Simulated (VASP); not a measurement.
Write the native input for VASP 6.6.1 that does the following.

```
Task                   : single point
Functional             : PBE
Potentials or basis    : VASP PAW PBE potentials, release 64 (Si, C, Cu)
Cutoff                 : 520 eV
k mesh                 : 1 × 1 × 1
Occupations            : fermi-dirac, width 0.01 eV
Spin                   : collinear spin
Fixed moment           : 1 μB
Dipole correction      : no
Further INCAR settings : LREAL = Auto; ALGO = Normal; EDIFF = 1e-06; NBANDS = 96
```

The structure of CuSi16C16 (a cell with a defect) lies in POSCAR:

```
CuSi16C16
1.0
    6.1882622200      0.0000000600      0.0000000000
   -3.0941311600      5.3591922600      0.0000000000
    0.0000000000      0.0000000000     10.1293014700
Si C Cu
16 16 1
Direct
    0.3343259494      0.1678222816      0.9485500210
    0.1666153210      0.3355265763      0.4371784532
    0.0206184762      0.0109480154      0.6812718554
    0.0045782677      0.0029427703      0.1908855802
    0.3298446803      0.6655764416      0.9469559748
    0.1666190958      0.8324032350      0.4371752574
    0.0009814524      0.5011467239      0.6879677123
    0.0009884800      0.5011488019      0.1947439276
    0.8365738347      0.1722961672      0.9469510719
    0.6697480775      0.3355360412      0.4371744973
    0.4911714412      0.0109551349      0.6812576092
    0.4992002354      0.0029516782      0.1908835929
    0.8365604641      0.6655762890      0.9469491640
    0.6676653380      0.8344918857      0.4389583169
    0.4911883954      0.4815398690      0.6812648378
    0.4991879185      0.4975674004      0.1908895937
    0.3343373636      0.1678273511      0.7532968851
    0.1672155809      0.3349124653      0.2513045353
    0.0027582373      0.0020326965      0.4981696249
    0.0033056752      0.0023075679      0.0036748533
    0.3188899638      0.6600855135      0.7482281571
    0.1672288856      0.8336107865      0.2513005880
    0.0009985808      0.5011583702      0.4999720760
    0.0009855622      0.5011501251      0.0084660148
    0.8420693422      0.1832266883      0.7482195037
    0.6685247069      0.3349325259      0.2513026414
    0.5001207352      0.0020388442      0.4981627108
    0.4998341574      0.0023152027      0.0036710155
    0.8420102506      0.6601121561      0.7482370405
    0.6676603825      0.8344908192      0.2506718497
    0.5001172732      0.4993988030      0.4981671815
    0.4998261500      0.4988356076      0.0036789943
   -0.3323757893     -0.1655040804      0.7940388462
```

The input as run:

INCAR

```
PREC = Accurate
ENCUT = 520
EDIFF = 1E-6
ISMEAR = -1
SIGMA = 0.01
LREAL = Auto
LASPH = True
NELM = 200
ALGO = Normal
ISIF = 2
LWAVE = False
LCHARG = False
ISPIN = 2
MAGMOM = 0.01 0 0 0 0.01 0 0.01 0.01 0.01 0 0 0 0.01 0 0 0 0.02 0 0 0 0 0 0.03 0.06 0 0 0 0 0 0.01 0 0 0.01
LORBIT = 11
NUPDOWN = 1.0
LMAXMIX = 4
GGA = PE
NBANDS = 96
GGA_COMPAT = False
```

KPOINTS

```
Automatic mesh
0
Gamma
  1 1 1
```

Potentials or basis: VASP PAW PBE potentials, release 64 (Si, C, Cu).

Launch:

```sh
$ cat potpaw_PBE.64/Si/POTCAR potpaw_PBE.64/C/POTCAR potpaw_PBE.64/Cu/POTCAR > POTCAR
$ mpirun -np 1 vasp_gam > vasp.out
```

It gave:

```yaml
Pressure: 10.4 GPa
Largest_force: 0.060 eV/Å
Net_moment: 1.00 μB per cell
Site_moments: Si +0.01, +0.00 (each value once); C +0.01, -0.00, +0.00, +0.03, +0.05 (each value once); Cu +0.09 μB
Valence_electrons_inside_the_program's_atomic_spheres: Si 1.65, 1.66, 1.67, 1.64 (each value once); C 2.62, 2.59, 2.58, 2.57, 2.54, 2.61, 2.56 (each value once); Cu 10.66
```

Caveat: the k points lie up to 1.17 Å⁻¹ apart, too coarse for converged energies, forces and pressures; the total moment is fixed, so each spin has its own Fermi level and the state may be an excited one.

It took 6.8 min on 1 thread of Intel Xeon 8481C, on a shared host, peak memory 0.55 GiB.
